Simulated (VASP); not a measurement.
# Sc2GaSbAs2 (P4/mmm) in VASP: single point with PBE

Aim: the single point of Sc2GaSbAs2 with PBE.

Everything below comes from runs of VASP 6.6.1. Logs are shortened: lines on timing, memory, paths and dates and some standing lists are left out, and cuts for length are marked.

### Step 1. The cell of the first run

Symmetry: P4/mmm, No. 123, tetragonal system. The conventional cell has a = 4.436 Å, b = 4.436 Å, c = 8.117 Å, α = 90.00°, β = 90.00°, γ = 90.00°. Sc (site symmetry mmm) has 4 As at 2.71 Å and 4 Sc at 3.14 Å within 3.6 Å. Within 3.3 Å of Ga (site symmetry 4/mmm) lie 2 As at 2.49 Å and 4 Sb at 3.14 Å. Sb (site symmetry 4/mmm) has 4 Ga at 3.14 Å and 8 As at 4.01 Å within 4.1 Å. Within 3.3 Å of As (site symmetry 4mm) lie 1 Ga at 2.49 Å and 4 Sc at 2.71 Å and 1 As at 3.13 Å.

The cell was generated, and may not be a known phase.

### Step 2. Single point, PBE

Contents of INCAR:

```
  ALGO = Normal
  EDIFF = 1E-7
  ENCUT = 520
  GGA = PE
  ISIF = 2
  ISMEAR = 0
  LASPH = T
  LCHARG = F
  LREAL = F
  LWAVE = F
  NBANDS = 34
  NELM = 100
  PREC = Accurate
  SIGMA = 0.1
```

Contents of KPOINTS:

```
k-points
0
Gamma
  8 8 6
```

Contents of POSCAR:

```
Sc2GaSbAs2
1.0
    4.4364919826      0.0000000000      0.0000000000
    0.0000000000      4.4364919826      0.0000000000
    0.0000000000      0.0000000000      8.1166071472
Sc Ga Sb As
2 1 1 2
Direct
    0.0000000000      0.5000000000      0.0000000000
    0.5000000000      0.0000000000      0.0000000000
    0.0000000000      0.0000000000      0.5000000000
    0.5000000000      0.5000000000      0.5000000000
    0.0000000000      0.0000000000      0.1928129249
    0.0000000000      0.0000000000      0.8071870751
```

Potentials or basis: VASP PAW PBE potentials, release 64 (Sc_sv, Ga_d, Sb, As).

Launch:

```sh
> cat potpaw_PBE.64/Sc_sv/POTCAR potpaw_PBE.64/Ga_d/POTCAR potpaw_PBE.64/Sb/POTCAR potpaw_PBE.64/As/POTCAR > POTCAR
> mpirun -np 1 vasp_std > vasp.out
```

OUTCAR:

```text
EDIFF = 1E-7
   ENCUT = 520
   GGA = PE
   ISIF = 2
   ISMEAR = 0
   LASPH = T
   LREAL = F
   NELM = 100
   PREC = Accurate

 ion  position               nearest neighbor table
   1  0.000  0.500  0.000-   5 2.71   6 2.71   5 2.71   6 2.71   2 3.14   2 3.14   2 3.14   2 3.14

   2  0.500  0.000  0.000-   5 2.71   6 2.71   5 2.71   6 2.71   1 3.14   1 3.14   1 3.14   1 3.14

   3  0.000  0.000  0.500-   5 2.49   6 2.49   4 3.14   4 3.14   4 3.14   4 3.14
   4  0.500  0.500  0.500-   3 3.14   3 3.14   3 3.14   3 3.14
   5  0.000  0.000  0.193-   3 2.49   2 2.71   1 2.71   1 2.71   2 2.71
   6  0.000  0.000  0.807-   3 2.49   2 2.71   1 2.71   1 2.71   2 2.71

  LATTYP: Found a simple tetragonal cell.
 ALAT       =     4.4364919826
 C/A-ratio  =     1.8295101578

  Lattice vectors:

 A1 = (   4.4364919826,   0.0000000000,   0.0000000000)
 A2 = (   0.0000000000,   4.4364919826,   0.0000000000)
 A3 = (   0.0000000000,   0.0000000000,   8.1166071472)

Analysis of symmetry for initial positions (statically):
=====================================================================
 Subroutine PRICEL returns:
 Original cell was already a primitive cell.

 Routine SETGRP: Setting up the symmetry group for a
 simple tetragonal supercell.

 Subroutine GETGRP returns: Found 16 space group operations
 (whereof 16 operations were pure point group operations)
 out of a pool of 16 trial point group operations.

The static configuration has the point symmetry D_4h.

Analysis of symmetry for dynamics (positions and initial velocities):
=====================================================================
 Subroutine PRICEL returns:
 Original cell was already a primitive cell.

 Routine SETGRP: Setting up the symmetry group for a
 simple tetragonal supercell.

 Subroutine GETGRP returns: Found 16 space group operations
 (whereof 16 operations were pure point group operations)
 out of a pool of 16 trial point group operations.

The dynamic configuration has the point symmetry D_4h.

 Subroutine INISYM returns: Found 16 space group operations
 (whereof 16 operations are pure point group operations),
 and found     1 'primitive' translations

----------------------------------------------------------------------------------------

                                     Primitive cell

  volume of cell :     159.7548

  direct lattice vectors                    reciprocal lattice vectors
     4.436491983  0.000000000  0.000000000     0.225403315  0.000000000  0.000000000
     0.000000000  4.436491983  0.000000000     0.000000000  0.225403315  0.000000000
     0.000000000  0.000000000  8.116607147     0.000000000  0.000000000  0.123204189

  length of vectors
     4.436491983  4.436491983  8.116607147     0.225403315  0.225403315  0.123204189

  position of ions in fractional coordinates (direct lattice)
     0.000000000  0.500000000  0.000000000
     0.500000000  0.000000000  0.000000000
     0.000000000  0.000000000  0.500000000
     0.500000000  0.500000000  0.500000000
     0.000000000  0.000000000  0.192812925
     0.000000000  0.000000000  0.807187075

  ion indices of the primitive-cell ions
   primitive index   ion index
                 1           1
                 2           2
                 3           3
                 4           4
                 5           5
                 6           6

----------------------------------------------------------------------------------------

 KPOINTS: k-points

Automatic generation of k-mesh.
 Grid dimensions read from file:
 generate k-points for:    8    8    6

 Generating k-lattice:

  Cartesian coordinates                     Fractional coordinates (reciprocal lattice)
     0.028175414  0.000000000  0.000000000     0.125000000  0.000000000  0.000000000
     0.000000000  0.028175414  0.000000000     0.000000000  0.125000000  0.000000000
     0.000000000  0.000000000  0.020534031     0.000000000  0.000000000  0.166666667

  Length of vectors
     0.028175414  0.028175414  0.020534031

  Shift w.r.t. Gamma in fractional coordinates (k-lattice)
     0.000000000  0.000000000  0.000000000

 Subroutine IBZKPT returns following result:
 ===========================================

 Found     60 irreducible k-points:

 Following reciprocal coordinates:
            Coordinates               Weight
  0.000000  0.000000  0.000000      1.000000
  0.125000  0.000000  0.000000      4.000000
  0.250000  0.000000  0.000000      4.000000
  0.375000  0.000000  0.000000      4.000000
  0.500000  0.000000  0.000000      2.000000
  0.125000  0.125000  0.000000      4.000000
[... 16 lines left out ...]
  0.375000  0.125000  0.166667     16.000000
  0.500000  0.125000  0.166667      8.000000
 [... further k-points ...]
   k-points           NKPTS =     60   k-points in BZ     NKDIM =     60   number of bands    NBANDS=     34
   number of dos      NEDOS =    301   number of ions     NIONS =      6
   total plane-waves  NPLWV =  77760
   dimension x,y,z NGX =    36 NGY =   36 NGZ =   60
   dimension x,y,z NGXF=    72 NGYF=   72 NGZF=  120
   ions per type =               2   1   1   2
   NGX,Y,Z   is equivalent  to a cutoff of  13.49, 13.49, 12.29 a.u.
   NGXF,Y,Z  is equivalent  to a cutoff of  26.98, 26.98, 24.58 a.u.
 SYSTEM =  unknown system
   PREC   = accura    normal or accurate (medium, high low for compatibility)
   ISTART =      0    job   : 0-new  1-cont  2-samecut
   ICHARG =      2    charge: 1-file 2-atom 10-const
   ISPIN  =      1    spin polarized calculation?
   LNONCOLLINEAR =      F non collinear calculations
   LSORBIT =      F    spin-orbit coupling
   LASPH  =      T    aspherical Exc in radial PAW
   ENCUT  =  520.0 eV  38.22 Ry    6.18 a.u.   8.25  8.25 15.09*2*pi/ulx,y,z
   NELM   =    100;   NELMIN=  2; NELMDL= -5     # of ELM steps
   EDIFF  = 0.1E-06   stopping-criterion for ELM
   LREAL  =      F    real-space projection
   EDIFFG = 0.1E-05   stopping-criterion for IOM
   NSW    =      0    number of steps for IOM
   IBRION =     -1    ionic relax: 0-MD 1-quasi-New 2-CG
   NFREE  =      0    steps in history (QN), initial steepest desc. (CG)
   ISIF   =      2    stress and relaxation
   ISYM   =      2    0-nonsym 1-usesym 2-fastsym
   POTIM  = 0.5000    time-step for ionic-motion
   TEBEG  =    0.0;   TEEND  =   0.0 temperature during run
   PSTRESS=    0.0 pullay stress
   NELECT =      50.0000    total number of electrons
   NUPDOWN=      -1.0000    fix difference up-down
   EMIN   =  10.00;   EMAX   =-10.00  energy-range for DOS
   EFERMI =   0.00;   METHOD = LEGACY
   ISMEAR =     0;   SIGMA  =   0.10  broadening in eV -4-tet -1-fermi 0-gaus
   EFERMI_NEDOS =   21; number of points for ismear=-14 and -15
   IALGO  =     38    algorithm
   IMIX   =      4    mixing-type and parameters
     AMIX     =   0.40;   BMIX     =  1.00
     AMIX_MAG =   1.60;   BMIX_MAG =  1.00
  volume/ion in A,a.u.               =      26.63       179.68
  Fermi-wavevector in a.u.,A,eV,Ry     =   1.111510  2.100450 16.809390  1.235455
  Thomas-Fermi vector in A             =   2.248074
   LORBIT       =      0    0 simple, 1 ext, 2 COOP (PROOUT), +10 PAW based schemes
   GGA     = PE    functional components
   LHFCALC =     F    Hartree Fock is set to
   AEXX    =    0.0000 exact exchange contribution
   IVDW    =     0    specifies the selected vdW correction
   LEPSILON=     F    determine dielectric tensor
   LRPA    =     F    only Hartree local field effects (RPA)
 non-spin polarized calculation
 Gauss-broadening in eV      SIGMA  =   0.10
  energy-cutoff  :      520.00
  volume of cell :      159.75
 maximum number of plane-waves:      4334
 NGX is ok and might be reduce to    36

 number of electron      49.9999986 magnetization

 Free energy of the ion-electron system (eV)
  ---------------------------------------------------
  ext. energy  EPLUGINS =         0.00000000
  ---------------------------------------------------
  free energy    TOTEN  =       -29.70811398 eV

  energy without entropy =      -29.67186109  energy(sigma->0) =      -29.68998753

 E-fermi :   3.7575     XC(G=0):  -9.2974

 val. band max:        3.7530724655   @ k =   0.3750   0.0000   0.5000
 cond. band min:       3.7581312405   @ k =   0.5000   0.5000   0.5000
 fundamental gap:      0.0050587751
 Fermi energy:         3.7575415193

 k-point     1 :       0.0000    0.0000    0.0000
  band No.  band energies     occupation
      1     -45.9004      2.00000
      2     -45.8342      2.00000
      3     -24.6434      2.00000
      4     -24.6434      2.00000
      5     -24.6249      2.00000
      6     -24.5430      2.00000
[... 26 lines left out ...]
     33       7.0263      0.00000
     34       7.9932      0.00000

 k-point     2 :       0.1250    0.0000    0.0000
  band No.  band energies     occupation
      1     -45.8979      2.00000
      2     -45.8367      2.00000
      3     -24.6354      2.00000
      4     -24.6338      2.00000
      5     -24.6216      2.00000
      6     -24.5459      2.00000
[... 26 lines left out ...]
     33       6.9491      0.00000
     34       7.6833      0.00000

 k-point     3 :       0.2500    0.0000    0.0000
  band No.  band energies     occupation
      1     -45.8906      2.00000
      2     -45.8437      2.00000
      3     -24.6123      2.00000
      4     -24.6121      2.00000
      5     -24.6069      2.00000
      6     -24.5542      2.00000
[... 26 lines left out ...]
     33       6.7549      0.00000
     34       6.8753      0.00000
[... 704 lines left out ...]
 k-point    23 :       0.3750    0.1250    0.1667
  band No.  band energies     occupation
      1     -45.8787      2.00000
      2     -45.8553      2.00000
      3     -24.6320      2.00000
      4     -24.5968      2.00000
      5     -24.5678      2.00000
      6     -24.5125      2.00000
[... 26 lines left out ...]
     33       6.2664      0.00000
     34       6.5291      0.00000

 k-point    24 :       0.5000    0.1250    0.1667
  band No.  band energies     occupation
      1     -45.8671      2.00000
      2     -45.8668      2.00000
      3     -24.6154      2.00000
      4     -24.5831      2.00000
      5     -24.5810      2.00000
      6     -24.5334      2.00000
[... 26 lines left out ...]
     33       6.2022      0.00000
     34       6.5450      0.00000

 [... further k-points ...]

------------------------ aborting loop because EDIFF is reached ----------------------------------------

  FORCE on cell =-STRESS in cart. coord.  units (eV):
  Direction    XX          YY          ZZ          XY          YZ          ZX
  --------------------------------------------------------------------------------------
  -------------------------------------------------------------------------------------
  Total        0.0948529      0.0948529      0.1442255      0.0000000      0.0000000      0.0000000
  in kB        0.9512780      0.9512780      1.4464348      0.0000000      0.0000000      0.0000000
  external PRESSURE =       1.1163303 kB  Pullay stress =       0.0000000 kB

 VOLUME and BASIS-vectors are now :
 -----------------------------------------------------------------------------
  energy-cutoff  :      520.00
  volume of cell :      159.75
      direct lattice vectors                 reciprocal lattice vectors
     4.436491983  0.000000000  0.000000000     0.225403315  0.000000000  0.000000000
     0.000000000  4.436491983  0.000000000     0.000000000  0.225403315  0.000000000
     0.000000000  0.000000000  8.116607147     0.000000000  0.000000000  0.123204189

 POSITION                                       TOTAL-FORCE (eV/Angst)
 -----------------------------------------------------------------------------------
      0.00000      2.21825      0.00000         0.000000      0.000000      0.000000
      2.21825      0.00000      0.00000         0.000000      0.000000      0.000000
      0.00000      0.00000      4.05830         0.000000      0.000000      0.000000
      2.21825      2.21825      4.05830         0.000000      0.000000      0.000000
      0.00000      0.00000      1.56499         0.000000      0.000000      0.027567
      0.00000      0.00000      6.55162         0.000000     -0.000000     -0.027567
 -----------------------------------------------------------------------------------
    total drift:                                0.000000      0.000000     -0.000000

  FREE ENERGIE OF THE ION-ELECTRON SYSTEM (eV)
  ---------------------------------------------------
  free  energy   TOTEN  =       -29.7081139792 eV

  energy  without entropy=      -29.6718610868  energy(sigma->0) =      -29.68998753
```

Wall time 12 min (1 thread of Intel Xeon 8259CL, shared host); peak memory 0.51 GiB.

What came out:

- Free energy: -29.7081 eV
- Pressure: 0.1 GPa
- Largest force: 0.028 eV/Å
- Band gap on the k mesh: zero (bands 25 and 26 overlap by 0.53 eV)

Forces in eV/Å, atoms in the order of the input:
```
Sc   0.000  0.000  0.000
Sc   0.000  0.000  0.000
Ga   0.000  0.000  0.000
Sb   0.000  0.000  0.000
As   0.000  0.000  0.028
As   0.000  0.000 -0.028
```

Levels at points of the mesh, in eV from the Fermi level:
| k point | band 23 | band 24 | band 25 | band 26 | band 27 | band 28 |
| --- | --- | --- | --- | --- | --- | --- |
| (0.00, 0.00, 0.00) | -1.68 | -1.09 | -0.23 | -0.12 | -0.12 | 0.03 |
| (0.50, 0.00, 0.00) | -1.44 | -0.01 | 0.30 | 0.72 | 0.86 | 0.98 |
| (0.50, 0.50, 0.00) | -1.65 | -1.65 | -1.01 | 0.20 | 0.53 | 0.81 |
| (0.00, 0.00, 0.50) | -1.29 | -0.59 | -0.59 | -0.23 | 0.06 | 1.25 |
| (0.50, 0.00, 0.50) | -0.14 | 0.05 | 0.19 | 0.31 | 0.90 | 1.59 |
| (0.50, 0.50, 0.50) | -0.86 | -0.52 | -0.52 | 0.00 | 0.52 | 0.52 |

Caveat: spin-orbit coupling is left out, which moves the levels of the heavy elements.
